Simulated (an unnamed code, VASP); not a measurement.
## Two plane-wave programs on Y3V

Contents of POSCAR:

```
Y3V
1.0
    0.0000000000      3.8122163958      3.8122163958
    3.8122163958      0.0000000000      3.8122163958
    3.8122163958      3.8122163958      0.0000000000
Y V
3 1
Direct
    0.2500000000      0.2500000000      0.2500000000
    0.7500000000      0.7500000000      0.7500000000
    0.5000000000      0.5000000000      0.5000000000
    0.0000000000      0.0000000000      0.0000000000
```

The input INCAR.step1:

```
SYSTEM = Y3V
  ALGO = Normal
  EDIFF = 1E-4
  ENCUT = 520
  GGA = PE
  ISMEAR = 0
  ISPIN = 2
  LASPH = .True.
  LCHARG = .False.
  LMAXMIX = 4
  LREAL = .False.
  LWAVE = .True.
  MAGMOM = 0 0 0 2
  NBANDS = 35
  NELM = 150
  PREC = Accurate
  SIGMA = 0.1
```

The input INCAR.step2:

```
SYSTEM = Y3V
  ALGO = Normal
  EDIFF = 1E-6
  ENCUT = 520
  ISIF = 2
  ISMEAR = 0
  ISPIN = 2
  ISTART = 1
  LASPH = .True.
  LCHARG = .False.
  LMAXMIX = 4
  LMIXTAU = .True.
  LORBIT = 11
  LREAL = .False.
  LWAVE = .False.
  MAGMOM = 0 0 0 2
  METAGGA = R2SCAN
  NBANDS = 35
  NELM = 150
  PREC = Accurate
  SIGMA = 0.1
```

File KPOINTS:

```
k-points
0
Gamma
  10 10 10
  0 0 0
```

Input for the unnamed code:

```yaml
crystal:
  lattice:
    - [0.0, 3.8122163958, 3.8122163958]
    - [3.8122163958, 0.0, 3.8122163958]
    - [3.8122163958, 3.8122163958, 0.0]
  atoms:
    - { symbol: "Y", position: [0.25, 0.25, 0.25] }
    - { symbol: "Y", position: [0.75, 0.75, 0.75] }
    - { symbol: "Y", position: [0.5, 0.5, 0.5] }
    - { symbol: V, position: [0.0, 0.0, 0.0], spin: 2.0 }
basis:
  ecutwfc: 500
kpoints:
  mp_grid: { grid: [10, 10, 10] }
hamiltonian:
  xc: r2scan
scf:
  occupations: { method: gaussian, width: 0.1 }
  lower_state_search: "off"
output:
  forces: true
  stress: true
  eigenvalues: true
  populations: true
magnetization:
  spin_polarized: true
```

Alike in both runs: task single point; functional r2SCAN; k mesh 10 × 10 × 10; occupations gaussian, width 0.1 eV; collinear spin.

```csv
,VASP,unnamed code
version,VASP 6.6.1,unnamed code
potentials or method,"VASP PAW PBE potentials, release 64 (Y_sv, V_sv)","scalar-relativistic, plane waves, PAW"
plane-wave cutoff (eV),520,500
valence electrons in the cell,46,46
```

```tsv
	VASP	unnamed code	unnamed code less VASP
gap on the k mesh at the Fermi level (eV)	none	none	-
pressure (GPa)	0.9	0.8	-0.07
net moment per atom (μB)	0.97	0.97	-0.002
size of the moment on the site where the two differ most (μB)	2.78	3.15	+0.373
```

VASP's potentials were made for PBE, not for r2SCAN. Site moments also hang on the region over which each program counts them. A gap of «none» marks a metal or a gap that the smearing closes. The unnamed code's warnings: stability check not made.

Cost of the runs:

- unnamed code: 134 s of wall time on 1 thread of an Intel Xeon at 2.5 GHz (Skylake/Cascade Lake), started by `dft run input.yaml --threads 1 --pin off --max-ram 2560MiB --backend cpu --events-out ev --progress --plain --runs-dir out`.

Each run was timed once on a shared host, so it is rough. A run may also have computed things that aren't shown. The unnamed code was a development build.
